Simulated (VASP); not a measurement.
# Mn (P6_3/mmc) in VASP: further runs

Mn is run at these levels: PBE; tasks: single point.

Program: VASP 6.6.1. These are calculated values, not measurements. Logs are shortened: lines on timing, memory, paths and dates and some standing lists are left out, and cuts for length are marked.

### 1 The cell of the first run

It takes space group P6_3/mmc (No. 194, hexagonal). Conventional cell: a = 2.450 Å, b = 2.450 Å, c = 3.959 Å, α = 90.00°, β = 90.00°, γ = 120.00°. Within 3.2 Å of Mn (site symmetry -6m2) lie 12 Mn at 2.43 to 2.45 Å.

This isn't the form of Mn at room conditions, which is a 58-atom cubic cell.

### 2 Single point, PBE (10.29 Å³/atom)

File INCAR:

```
ALGO     = Normal         # electronic algorithm
EDIFF    = 1E-7           # SCF threshold, eV
ENCUT    = 520            # plane-wave cutoff, eV
GGA      = PE             # functional
ISIF     = 2              # what is computed and relaxed
ISMEAR   = -1             # smearing method
LASPH    = True           # aspherical terms in the spheres
LCHARG   = False          # write CHGCAR
LREAL    = False          # projectors in reciprocal space
LWAVE    = False          # write WAVECAR
NBANDS   = 20             # bands
NELM     = 80             # most SCF steps
PREC     = Accurate       # precision mode
SIGMA    = 0.1            # smearing width, eV
```

File KPOINTS:

```
k-points
0
Gamma
  24 24 13
```

File POSCAR:

```
Mn
1.0
    2.4499505362      0.0000000000      0.0000000000
   -1.2249752681      2.1217194024      0.0000000000
    0.0000000000      0.0000000000      3.9592062007
Mn
2
Direct
    0.3333333333      0.6666666667      0.2500000000
    0.6666666667      0.3333333333      0.7500000000
```

Potentials or basis: VASP PAW PBE potentials, release 64 (Mn_pv).

On the command line:

```console
cat potpaw_PBE.64/Mn_pv/POTCAR > POTCAR
mpirun -np 1 vasp_std > vasp.out
```

OUTCAR:

```text
EDIFF = 1E-7
   ENCUT = 520
   GGA = PE
   ISIF = 2
   ISMEAR = -1
   LASPH = True
   LREAL = False
   NELM = 80
   PREC = Accurate

 ion  position               nearest neighbor table
   1  0.333  0.667  0.250-   2 2.43   2 2.43   2 2.43   2 2.43   2 2.43   2 2.43
   2  0.667  0.333  0.750-   1 2.43   1 2.43   1 2.43   1 2.43   1 2.43   1 2.43

  LATTYP: Found a hexagonal cell.
 ALAT       =     2.4499505362
 C/A-ratio  =     1.6160351575

  Lattice vectors:

 A1 = (   2.4499505362,   0.0000000000,   0.0000000000)
 A2 = (  -1.2249752681,   2.1217194024,   0.0000000000)
 A3 = (   0.0000000000,   0.0000000000,   3.9592062007)

Analysis of symmetry for initial positions (statically):
=====================================================================
 Subroutine PRICEL returns:
 Original cell was already a primitive cell.

 Routine SETGRP: Setting up the symmetry group for a
 hexagonal supercell.

 Subroutine GETGRP returns: Found 24 space group operations
 (whereof 12 operations were pure point group operations)
 out of a pool of 24 trial point group operations.

The static configuration has the point symmetry D_3d.
 The point group associated with its full space group is D_6h.

Analysis of symmetry for dynamics (positions and initial velocities):
=====================================================================
 Subroutine PRICEL returns:
 Original cell was already a primitive cell.

 Routine SETGRP: Setting up the symmetry group for a
 hexagonal supercell.

 Subroutine GETGRP returns: Found 24 space group operations
 (whereof 12 operations were pure point group operations)
 out of a pool of 24 trial point group operations.

The dynamic configuration has the point symmetry D_3d.
 The point group associated with its full space group is D_6h.

 Subroutine INISYM returns: Found 24 space group operations
 (whereof 12 operations are pure point group operations),
 and found     1 'primitive' translations

----------------------------------------------------------------------------------------

                                     Primitive cell

  volume of cell :      20.5804

  direct lattice vectors                    reciprocal lattice vectors
     2.449950536  0.000000000  0.000000000     0.408171506  0.235657929  0.000000000
    -1.224975268  2.121719402  0.000000000     0.000000000  0.471315858  0.000000000
     0.000000000  0.000000000  3.959206201     0.000000000  0.000000000  0.252575882
[... 79 lines left out ...]
   LNONCOLLINEAR =      F non collinear calculations
   LSORBIT =      F    spin-orbit coupling
   LASPH  =      T    aspherical Exc in radial PAW
   ENCUT  =  520.0 eV  38.22 Ry    6.18 a.u.   4.56  4.56  7.36*2*pi/ulx,y,z
   NELM   =     80;   NELMIN=  2; NELMDL= -5     # of ELM steps
   EDIFF  = 0.1E-06   stopping-criterion for ELM
   LREAL  =      F    real-space projection
   EDIFFG = 0.1E-05   stopping-criterion for IOM
   NSW    =      0    number of steps for IOM
   IBRION =     -1    ionic relax: 0-MD 1-quasi-New 2-CG
   NFREE  =      0    steps in history (QN), initial steepest desc. (CG)
   ISIF   =      2    stress and relaxation
   ISYM   =      2    0-nonsym 1-usesym 2-fastsym
   POTIM  = 0.5000    time-step for ionic-motion
   TEBEG  =    0.0;   TEEND  =   0.0 temperature during run
   PSTRESS=    0.0 pullay stress
   NELECT =      26.0000    total number of electrons
   NUPDOWN=      -1.0000    fix difference up-down
   EMIN   =  10.00;   EMAX   =-10.00  energy-range for DOS
   EFERMI =   0.00;   METHOD = LEGACY
   ISMEAR =    -1;   SIGMA  =   0.10  broadening in eV -4-tet -1-fermi 0-gaus
   EFERMI_NEDOS =   21; number of points for ismear=-14 and -15
   IALGO  =     38    algorithm
   IMIX   =      4    mixing-type and parameters
     AMIX     =   0.40;   BMIX     =  1.00
     AMIX_MAG =   1.60;   BMIX_MAG =  1.00
  volume/ion in A,a.u.               =      10.29        69.44
  Fermi-wavevector in a.u.,A,eV,Ry     =   1.769762  3.344365 42.614221  3.132057
  Thomas-Fermi vector in A             =   2.836686
   LORBIT       =      0    0 simple, 1 ext, 2 COOP (PROOUT), +10 PAW based schemes
   GGA     = PE    functional components
   LHFCALC =     F    Hartree Fock is set to
   AEXX    =    0.0000 exact exchange contribution
   IVDW    =     0    specifies the selected vdW correction
   LEPSILON=     F    determine dielectric tensor
   LRPA    =     F    only Hartree local field effects (RPA)
 non-spin polarized calculation
  energy-cutoff  :      520.00
  volume of cell :       20.58
 maximum number of plane-waves:       572
   NGX =  9   NGY =  9   NGZ = 15

 number of electron      26.0000018 magnetization

 Free energy of the ion-electron system (eV)
  ---------------------------------------------------
  ext. energy  EPLUGINS =         0.00000000
  ---------------------------------------------------
  free energy    TOTEN  =       -17.90250317 eV

  energy without entropy =      -17.81247040  energy(sigma->0) =      -17.85748678

 E-fermi :  10.9978     XC(G=0): -14.2828

 val. band max:       10.9965974752   @ k =   0.5000  -0.0000   0.4615
 cond. band min:      10.9983019927   @ k =   0.4583  -0.0000   0.4615
 fundamental gap:      0.0017045175
 Fermi energy:        10.9978439958

 k-point     1 :       0.0000    0.0000    0.0000
  band No.  band energies     occupation
      1     -37.3491      2.00000
      2     -36.5921      2.00000
      3     -36.5921      2.00000
      4     -36.4720      2.00000
      5     -36.4720      2.00000
      6     -36.4544      2.00000
[... 541 lines left out ...]
     19      22.9341      0.00000
     20      23.6863      0.00000

 [... further k-points ...]

------------------------ aborting loop because EDIFF is reached ----------------------------------------

  FORCE on cell =-STRESS in cart. coord.  units (eV):
  Direction    XX          YY          ZZ          XY          YZ          ZX
  --------------------------------------------------------------------------------------
  -------------------------------------------------------------------------------------
  Total        1.6021721      1.6021721      1.5866169     -0.0000000      0.0000000      0.0000000
  in kB      124.7286882    124.7286882    123.5177244     -0.0000000      0.0000000      0.0000000
  external PRESSURE =     124.3250336 kB  Pullay stress =       0.0000000 kB

 VOLUME and BASIS-vectors are now :
 -----------------------------------------------------------------------------
  energy-cutoff  :      520.00
  volume of cell :       20.58
      direct lattice vectors                 reciprocal lattice vectors
     2.449950536  0.000000000  0.000000000     0.408171506  0.235657929  0.000000000
    -1.224975268  2.121719402  0.000000000     0.000000000  0.471315858  0.000000000
     0.000000000  0.000000000  3.959206201     0.000000000  0.000000000  0.252575882

 POSITION                                       TOTAL-FORCE (eV/Angst)
 -----------------------------------------------------------------------------------
     -0.00000      1.41448      0.98980        -0.000000     -0.000000      0.000000
      1.22498      0.70724      2.96940         0.000000      0.000000      0.000000
 -----------------------------------------------------------------------------------
    total drift:                               -0.000000      0.000000     -0.000000

  FREE ENERGIE OF THE ION-ELECTRON SYSTEM (eV)
  ---------------------------------------------------
  free  energy   TOTEN  =       -17.9025031679 eV

  energy  without entropy=      -17.8124704003  energy(sigma->0) =      -17.85748678
```

OSZICAR:

```text
N       E                     dE             d eps       ncg     rms          rms(c)
DAV:   1     0.246663087119E+03    0.24666E+03   -0.15799E+04 17264   0.186E+03
DAV:   2    -0.118540500681E+02   -0.25852E+03   -0.25052E+03 17140   0.460E+02
DAV:   3    -0.210853978519E+02   -0.92313E+01   -0.91540E+01 18364   0.103E+02
DAV:   4    -0.211768099751E+02   -0.91412E-01   -0.91403E-01 18324   0.101E+01
DAV:   5    -0.211786073010E+02   -0.17973E-02   -0.17973E-02 18572   0.143E+00    0.195E+01
DAV:   6    -0.180163494515E+02    0.31623E+01   -0.14731E+01 17796   0.513E+01    0.251E+00
DAV:   7    -0.179252631082E+02    0.91086E-01   -0.49353E-01 17996   0.942E+00    0.995E-01
DAV:   8    -0.179038188348E+02    0.21444E-01   -0.56304E-03 18364   0.917E-01    0.277E-01
DAV:   9    -0.179025142630E+02    0.13046E-02   -0.13085E-03 18228   0.435E-01    0.355E-02
DAV:  10    -0.179025123811E+02    0.18819E-05   -0.28665E-05 18500   0.617E-02    0.123E-02
DAV:  11    -0.179025047883E+02    0.75928E-05   -0.74641E-07 18372   0.981E-03    0.265E-03
DAV:  12    -0.179025030729E+02    0.17153E-05   -0.70943E-08 10096   0.333E-03    0.425E-04
DAV:  13    -0.179025031679E+02   -0.94911E-07   -0.76925E-09  8900   0.121E-03
   1 F= -.17902503E+02 E0= -.17857487E+02  d E =-.900328E-01
```

It took 54 s on 1 thread of Intel Xeon 6975P-C (Granite Rapids), shared host; peak memory 0.24 GiB.

What came out:

```
Free energy            : -17.9025 eV
Pressure               : 12.4 GPa
Band gap on the k mesh : zero (bands 13 and 14 overlap by 2.23 eV)
```

Stress tensor (GPa, compression positive):
```
12.47  0.00  0.00
 0.00 12.47  0.00
 0.00  0.00 12.35
```

Levels at points of the mesh, in eV from the Fermi level:
```
           k point  band 9  band 10  band 11  band 12  band 13  band 14  band 15  band 16  band 17  band 18
(0.00, 0.00, 0.00)   -1.02    -1.02    -1.02    -0.51    -0.51     0.04     0.04     0.82     1.70     1.70
(0.50, 0.00, 0.00)   -3.90    -1.38    -1.24    -0.98    -0.43     1.92     2.09     2.15     3.79     5.99
```

Caveat: the cell stands under pressure; the run has no spin polarisation.

### 3 Single point, PBE (10.72 Å³/atom)

This run uses another cell than the first one, of 10.72 Å³/atom.

File INCAR:

```
PREC = Accurate
ENCUT = 520
EDIFF = 1E-6
ISMEAR = -1
SIGMA = 0.1
LREAL = F
LASPH = T
NELM = 60
ALGO = Normal
ISIF = 2
LWAVE = F
LCHARG = T
GGA = PE
LELF = T
LVHAR = T
NBANDS = 20
```

File KPOINTS:

```
Automatic mesh
0
Gamma
  24 24 13
```

File POSCAR:

```
Mn
1.0
    2.4835156734      0.0000000000      0.0000000000
   -1.2417578367      2.1507876639      0.0000000000
    0.0000000000      0.0000000000      4.0134486425
Mn
2
Direct
    0.3333333333      0.6666666667      0.2500000000
    0.6666666667      0.3333333333      0.7500000000
```

Potentials or basis: VASP PAW PBE potentials, release 64 (Mn_pv).

On the command line:

```console
cat potpaw_PBE.64/Mn_pv/POTCAR > POTCAR
mpirun -np 1 vasp_std > vasp.out
```

Run time: 58 s. Hardware: 1 thread of Intel Xeon 6975P-C (Granite Rapids), shared host; peak memory 0.24 GiB.

Results (log left out):

| Property | Result |
| --- | --- |
| Free energy | -17.9348 eV |
| Pressure | 0.0 GPa |
| Band gap on the k mesh | zero (bands 13 and 14 overlap by 2.10 eV) |

Stress tensor (GPa, compression positive):
```
 0.01  0.00  0.00
 0.00  0.01  0.00
 0.00  0.00 -0.15
```

Levels at points of the mesh, in eV from the Fermi level:
| k point | band 10 | band 11 | band 12 | band 13 | band 14 | band 15 | band 16 | band 17 |
| --- | --- | --- | --- | --- | --- | --- | --- | --- |
| (0.00, 0.00, 0.00) | -0.95 | -0.95 | -0.48 | -0.48 | 0.04 | 0.04 | 0.75 | 1.61 |
| (0.50, 0.00, 0.00) | -1.36 | -1.17 | -0.93 | -0.41 | 1.81 | 1.97 | 2.03 | 3.59 |

Caveat: the run has no spin polarisation. Spin polarisation is off, so any magnetic state and its effect on volume and gap are missing.

### 4 Single point, PBE (11.15 Å³/atom)

This run uses another cell than the first one, of 11.15 Å³/atom.

File INCAR:

```
ALGO = Normal
EDIFF = 1E-6
ENCUT = 520
GGA = PE
ISIF = 2
ISMEAR = -1
LASPH = T
LCHARG = F
LREAL = F
LWAVE = F
NBANDS = 20
NELM = 60
PREC = Accurate
SIGMA = 0.1
```

File KPOINTS:

```
k-points
0
Gamma
  24 24 13
```

File POSCAR:

```
Mn
1.0
    2.5161972591      0.0000000000      0.0000000000
   -1.2580986295      2.1790907473      0.0000000000
    0.0000000000      0.0000000000      4.0662632339
Mn
2
Direct
    0.3333333333      0.6666666667      0.2500000000
    0.6666666667      0.3333333333      0.7500000000
```

On the command line:

```console
cat potpaw_PBE.64/Mn_pv/POTCAR > POTCAR
mpirun -np 1 vasp_std > vasp.out
```

It took 60 s on 1 thread of Intel Xeon 6975P-C (Granite Rapids), shared host; peak memory 0.25 GiB.

The run converged. Its results:

| Quantity | Value |
| --- | --- |
| Free energy | -17.9071 eV |
| Pressure | -10.1 GPa |
| Band gap on the k mesh | zero (bands 13 and 14 overlap by 1.98 eV) |

Stress tensor (GPa, compression positive):
```
-10.05   0.00   0.00
  0.00 -10.05   0.00
  0.00   0.00 -10.29
```

Levels at points of the mesh, in eV from the Fermi level:
| k point | band 9 | band 10 | band 11 | band 12 | band 13 | band 14 | band 15 | band 16 | band 17 | band 18 |
| --- | --- | --- | --- | --- | --- | --- | --- | --- | --- | --- |
| (0.00, 0.00, 0.00) | -0.90 | -0.90 | -0.90 | -0.45 | -0.45 | 0.04 | 0.04 | 0.70 | 1.52 | 1.52 |
| (0.50, 0.00, 0.00) | -3.49 | -1.33 | -1.10 | -0.88 | -0.40 | 1.71 | 1.86 | 1.91 | 3.40 | 5.42 |

Caveat: the cell stands under tension; the run has no spin polarisation.

### 5 Single point, PBE (11.58 Å³/atom)

This run uses another cell than the first one, of 11.58 Å³/atom.

File INCAR:

```
PREC     = Accurate       # precision mode
ENCUT    = 520            # plane-wave cutoff, eV
EDIFF    = 1E-6           # SCF threshold, eV
ISMEAR   = -1             # smearing method
SIGMA    = 0.1            # smearing width, eV
LREAL    = False          # projectors in reciprocal space
LASPH    = True           # aspherical terms in the spheres
NELM     = 100            # most SCF steps
ALGO     = Normal         # electronic algorithm
ISIF     = 2              # what is computed and relaxed
LWAVE    = False          # write WAVECAR
LCHARG   = False          # write CHGCAR
GGA      = PE             # functional
NBANDS   = 20             # bands
```

File KPOINTS:

```
Automatic mesh
0
Gamma
  24 24 13
```

File POSCAR:

```
Mn
1.0
    2.5480512388      0.0000000000      0.0000000000
   -1.2740256194      2.2066771030      0.0000000000
    0.0000000000      0.0000000000      4.1177403851
Mn
2
Direct
    0.3333333333      0.6666666667      0.2500000000
    0.6666666667      0.3333333333      0.7500000000
```

On the command line:

```console
cat potpaw_PBE.64/Mn_pv/POTCAR > POTCAR
mpirun -np 1 vasp_std > vasp.out
```

Run time: 64 s. Hardware: 1 thread of Intel Xeon 6975P-C (Granite Rapids), shared host; peak memory 0.26 GiB.

The run converged. Its results:

| Item | Value |
| --- | --- |
| Free energy | -17.8313 eV |
| Pressure | -18.1 GPa |
| Band gap on the k mesh | zero (bands 13 and 14 overlap by 1.88 eV) |

Stress tensor (GPa, compression positive):
```
-17.98   0.00   0.00
  0.00 -17.98   0.00
  0.00   0.00 -18.27
```

Levels at points of the mesh, in eV from the Fermi level:
```csv
k point,band 9,band 10,band 11,band 12,band 13,band 14,band 15,band 16,band 17,band 18
"(0.00, 0.00, 0.00)",-0.86,-0.85,-0.85,-0.43,-0.43,0.04,0.04,0.65,1.44,1.44
"(0.50, 0.00, 0.00)",-3.31,-1.30,-1.04,-0.84,-0.38,1.61,1.76,1.81,3.24,5.17
```

Caveat: the cell stands under tension; the run has no spin polarisation.

### 6 Single point, PBE, non-collinear spin, typed start, spin-orbit coupling

This run uses another cell than the first one, of 10.70 Å³/atom.

File INCAR:

```
PREC     = Accurate       # precision mode
ENCUT    = 500            # plane-wave cutoff, eV
EDIFF    = 1E-6           # SCF threshold, eV
ISMEAR   = -1             # smearing method
SIGMA    = 0.05           # smearing width, eV
LREAL    = False          # projectors in reciprocal space
LASPH    = True           # aspherical terms in the spheres
NELM     = 200            # most SCF steps
ALGO     = Normal         # electronic algorithm
ISIF     = 2              # what is computed and relaxed
LWAVE    = False          # write WAVECAR
LCHARG   = True           # write CHGCAR
MAGMOM   = 0 0 3 0 0 3    # initial moments
LORBIT   = 11             # projections on sites
LSORBIT  = True           # spin-orbit coupling
GGA_COMPAT= False        
LORBMOM  = True         
LMAXMIX  = 4              # l up to which the mixer works
GGA      = PE             # functional
LVHAR    = True         
NBANDS   = 38             # bands
```

File KPOINTS:

```
regular mesh
0
Gamma
  14 14 8
```

File POSCAR:

```
Mn
1.0
    2.4811762454      0.0000000000      0.0000000000
   -1.2405881227      2.1487616598      0.0000000000
    0.0000000000      0.0000000000      4.0155080354
Mn
2
Direct
    0.3333333333      0.6666666667      0.2500000000
    0.6666666667      0.3333333333      0.7500000000
```

Potentials or basis: VASP PAW PBE potentials, release 64 (Mn_pv).

On the command line:

```console
cat potpaw_PBE.64/Mn_pv/POTCAR > POTCAR
mpirun -np 1 vasp_ncl > vasp.out
```

Run time: 4.5 min. Hardware: 1 thread of Intel Xeon Platinum 8488C (Sapphire Rapids), shared host; peak memory 0.29 GiB.

It converged, with:

| Quantity | Value |
| --- | --- |
| Free energy | -17.9309 eV |
| Pressure | -0.2 GPa |
| Net moment | 0.00 μB per cell |
| Valence electrons inside the program's atomic spheres | Mn 11.99 |

Stress tensor (GPa, compression positive):
```
-0.17  0.00  0.00
 0.00 -0.17  0.00
 0.00  0.00 -0.38
```

Moments on the atoms (μB; x, y, z):
```
Mn  0.00 0.00 0.00
Mn  0.00 0.00 0.00
```

### 7 The runs side by side

| cell | gap on the mesh (eV) | pressure (GPa) |
| --- | --- | --- |
| a = 2.450, b = 2.450, c = 3.959 Å, angles 90.0, 90.0, 120.0°, 2 atoms | none | 12.4 |
| a = 2.484, b = 2.484, c = 4.013 Å, angles 90.0, 90.0, 120.0°, 2 atoms | none | 0.0 |
| a = 2.516, b = 2.516, c = 4.066 Å, angles 90.0, 90.0, 120.0°, 2 atoms | none | -10.1 |
| a = 2.548, b = 2.548, c = 4.118 Å, angles 90.0, 90.0, 120.0°, 2 atoms | none | -18.1 |

Alike in all rows: task single point; level PBE; potentials or basis VASP PAW PBE potentials, release 64 (Mn_pv); no spin polarisation; k mesh 24 × 24 × 13; cutoff (eV) 520; smearing fermi-dirac 0.1 eV.

Caveats: the run has no spin polarisation; the cell stands under tension (at least some runs); the cell stands under pressure (at least some runs).

Absolute energies hang on the potentials; compare differences alone.
